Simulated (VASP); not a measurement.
# PtSeS in VASP: single point with PBE+D3(BJ)

Aim: the single point of PtSeS with PBE+D3(BJ).

Program: VASP 6.6.1. These are calculated values, not measurements. Logs are shortened: lines on timing, memory, paths and dates and some standing lists are left out, and cuts for length are marked.

## Step 1: The cell of the first run

The cell holds a slab with vacuum, 3 atoms: a = 3.622 Å, b = 3.622 Å, c = 22.644 Å, α = 90.00°, β = 90.00°, γ = 120.00°.

## Step 2: Single point, PBE+D3(BJ)

INCAR

```
PREC = Accurate
ENCUT = 400
EDIFF = 1E-6
ISMEAR = 0
SIGMA = 0.05
LREAL = F
LASPH = T
NELM = 120
ALGO = Normal
ISIF = 2
LWAVE = F
LCHARG = T
LDIPOL = T
IDIPOL = 3
DIPOL = 0.5 0.5 0.514
GGA = PE
IVDW = 12
LELF = T
LVHAR = T
LVACPOTAV = T
NBANDS = 18
GGA_COMPAT = F
NELMDL = -8
```

KPOINTS

```
regular mesh
0
Gamma
  9 9 1
```

POSCAR

```
PtSeS
1.0
    3.6222162122      0.0000000000      0.0000000000
   -1.8111081061      3.1369312578      0.0000000000
    0.0000000000      0.0000000000     22.6443396031
Pt S Se
1 1 1
Direct
    0.0000000000      0.0000000000      0.5118518972
    0.3333333333      0.6666666667      0.4580469108
    0.6666666667      0.3333333333      0.5716368784
```

Potentials or basis: VASP PAW PBE potentials, release 64 (Pt, S, Se).

Command:

```bash
$ cat potpaw_PBE.64/Pt/POTCAR potpaw_PBE.64/S/POTCAR potpaw_PBE.64/Se/POTCAR > POTCAR
$ mpirun -np 1 vasp_std > vasp.out
```

OUTCAR:

```text
PREC = Accurate
   ENCUT = 400
   EDIFF = 1E-6
   ISMEAR = 0
   LREAL = F
   LASPH = T
   NELM = 120
   ISIF = 2
   GGA = PE
   IVDW = 12
   NELMDL = -8
 IVDW          = 12

 ion  position               nearest neighbor table
   1  0.000  0.000  0.512-   2 2.42   2 2.42   2 2.42   3 2.49   3 2.49   3 2.49
   2  0.333  0.667  0.458-   1 2.42   1 2.42   1 2.42
   3  0.667  0.333  0.572-   1 2.49   1 2.49   1 2.49

  LATTYP: Found a hexagonal cell.
 ALAT       =     3.6222162122
 C/A-ratio  =     6.2515151710

  Lattice vectors:

 A1 = (   3.6222162122,   0.0000000000,   0.0000000000)
 A2 = (  -1.8111081061,   3.1369312578,   0.0000000000)
 A3 = (   0.0000000000,   0.0000000000,  22.6443396031)

Analysis of symmetry for initial positions (statically):
=====================================================================
 Subroutine PRICEL returns:
 Original cell was already a primitive cell.

 Routine SETGRP: Setting up the symmetry group for a
 hexagonal supercell.

 Subroutine GETGRP returns: Found  6 space group operations
 (whereof  6 operations were pure point group operations)
 out of a pool of 24 trial point group operations.

The static configuration has the point symmetry C_3v.

Analysis of symmetry for dynamics (positions and initial velocities):
=====================================================================
 Subroutine PRICEL returns:
 Original cell was already a primitive cell.

 Routine SETGRP: Setting up the symmetry group for a
 hexagonal supercell.

 Subroutine GETGRP returns: Found  6 space group operations
 (whereof  6 operations were pure point group operations)
 out of a pool of 24 trial point group operations.

The dynamic configuration has the point symmetry C_3v.

 Subroutine INISYM returns: Found  6 space group operations
 (whereof  6 operations are pure point group operations),
 and found     1 'primitive' translations

----------------------------------------------------------------------------------------

                                     Primitive cell

  volume of cell :     257.2996

  direct lattice vectors                    reciprocal lattice vectors
     3.622216212  0.000000000  0.000000000     0.276074078  0.159391443  0.000000000
    -1.811108106  3.136931258  0.000000000     0.000000000  0.318782886  0.000000000
     0.000000000  0.000000000 22.644339603     0.000000000  0.000000000  0.044161147

  length of vectors
[... 67 lines left out ...]
   LSORBIT =      F    spin-orbit coupling
   LASPH  =      T    aspherical Exc in radial PAW
   ENCUT  =  400.0 eV  29.40 Ry    5.42 a.u.   5.91  5.91 36.93*2*pi/ulx,y,z
   NELM   =    120;   NELMIN=  2; NELMDL= -8     # of ELM steps
   EDIFF  = 0.1E-05   stopping-criterion for ELM
   LREAL  =      F    real-space projection
[... 7 lines left out ...]
   TEBEG  =    0.0;   TEEND  =   0.0 temperature during run
   PSTRESS=    0.0 pullay stress
   NELECT =      22.0000    total number of electrons
   NUPDOWN=      -1.0000    fix difference up-down
   EMIN   =  10.00;   EMAX   =-10.00  energy-range for DOS
   EFERMI =   0.00;   METHOD = LEGACY
   ISMEAR =     0;   SIGMA  =   0.05  broadening in eV -4-tet -1-fermi 0-gaus
   EFERMI_NEDOS =   21; number of points for ismear=-14 and -15
   IALGO  =     38    algorithm
   IMIX   =      4    mixing-type and parameters
     AMIX     =   0.40;   BMIX     =  1.00
     AMIX_MAG =   1.60;   BMIX_MAG =  1.00
  volume/ion in A,a.u.               =      85.77       578.78
  Fermi-wavevector in a.u.,A,eV,Ry     =   0.721223  1.362913  7.077236  0.520162
  Thomas-Fermi vector in A             =   1.810875
   LORBIT       =      0    0 simple, 1 ext, 2 COOP (PROOUT), +10 PAW based schemes
   GGA     = PE    functional components
   LHFCALC =     F    Hartree Fock is set to
   AEXX    =    0.0000 exact exchange contribution
   IVDW    =    12    specifies the selected vdW correction
   LEPSILON=     F    determine dielectric tensor
   LRPA    =     F    only Hartree local field effects (RPA)
 non-spin polarized calculation
 Gauss-broadening in eV      SIGMA  =   0.05
  energy-cutoff  :      400.00
  volume of cell :      257.30
 maximum number of plane-waves:      4694
 NGX is ok and might be reduce to    24
   NGX = 11   NGY = 11   NGZ = 73

 dipolmoment           0.000000      0.000000      0.000001 electrons x Angstroem

 number of electron      22.0000002 magnetization

 dipolmoment           0.000000      0.000000     -0.044984 electrons x Angstroem

 Free energy of the ion-electron system (eV)
  ---------------------------------------------------
  ext. energy  EPLUGINS =         0.00000000
  ---------------------------------------------------
  free energy    TOTEN  =       -14.81505118 eV

  energy without entropy =      -14.81505118  energy(sigma->0) =      -14.81505118

 E-fermi :  -3.0786     XC(G=0):  -2.9500

 val. band max:       -3.3499115609   @ k =   0.1111   0.1111   0.0000
 cond. band min:      -1.8111497540   @ k =   0.2222   0.0000   0.0000
 fundamental gap:      1.5387618069
 Fermi energy:        -3.0786173895

 k-point     1 :       0.0000    0.0000    0.0000
  band No.  band energies     occupation
      1     -17.4289      2.00000
      2     -15.4163      2.00000
      3      -8.6676      2.00000
      4      -8.6676      2.00000
      5      -8.5612      2.00000
      6      -6.2412      2.00000
[... 229 lines left out ...]
      5      -8.3229      2.00000
      6      -6.9492      2.00000
[... 10 lines left out ...]
     17       5.7729      0.00000
     18       5.9096      0.00000

------------------------ aborting loop because EDIFF is reached ----------------------------------------

 Edisp (eV)   -0.86319

 E8    (eV) :    -0.3845

  FORCE on cell =-STRESS in cart. coord.  units (eV):
  Direction    XX          YY          ZZ          XY          YZ          ZX
  --------------------------------------------------------------------------------------
  -------------------------------------------------------------------------------------
  Total      -0.10136    -0.10136    -0.07344     0.00000     0.00000     0.00000
  in kB      -0.63114    -0.63114    -0.45728     0.00000     0.00000     0.00000
  external pressure =       -0.57 kB  Pullay stress =        0.00 kB

 VOLUME and BASIS-vectors are now :
 -----------------------------------------------------------------------------
  energy-cutoff  :      400.00
  volume of cell :      257.30
      direct lattice vectors                 reciprocal lattice vectors
     3.622216212  0.000000000  0.000000000     0.276074078  0.159391443  0.000000000
    -1.811108106  3.136931258  0.000000000     0.000000000  0.318782886  0.000000000
     0.000000000  0.000000000 22.644339603     0.000000000  0.000000000  0.044161147

 POSITION                                       TOTAL-FORCE (eV/Angst)
 -----------------------------------------------------------------------------------
      0.00000      0.00000     11.59055        -0.000000      0.000000     -0.028645
     -0.00000      2.09129     10.37217        -0.000000      0.000000      0.032449
      1.81111      1.04564     12.94434         0.000000      0.000000     -0.003805
 -----------------------------------------------------------------------------------
    total drift:                                0.000000      0.000000     -0.000066

  FREE ENERGIE OF THE ION-ELECTRON SYSTEM (eV)
  ---------------------------------------------------
  free  energy   TOTEN  =       -15.6782366042 eV

  energy  without entropy=      -15.6782366042  energy(sigma->0) =      -15.67823660

 vacuum level on the upper side and lower side of the slab         2.254         2.971
```

Run time: 56 s. Hardware: 1 thread of Intel Xeon 8481C, shared host; peak memory 0.29 GiB.

What came out:

| Item | Value |
| --- | --- |
| Free energy | -15.6782 eV |
| Largest force | 0.032 eV/Å |
| Band gap on the k mesh | 1.54 eV (least direct gap 1.66 eV) |
| Dispersion energy per atom | -0.288 eV |

Forces on the atoms (eV/Å):
```
Pt   0.000  0.000 -0.029
S    0.000  0.000  0.032
Se   0.000  0.000 -0.004
```

Caveat: spin-orbit coupling is left out, which moves the levels of the heavy elements.
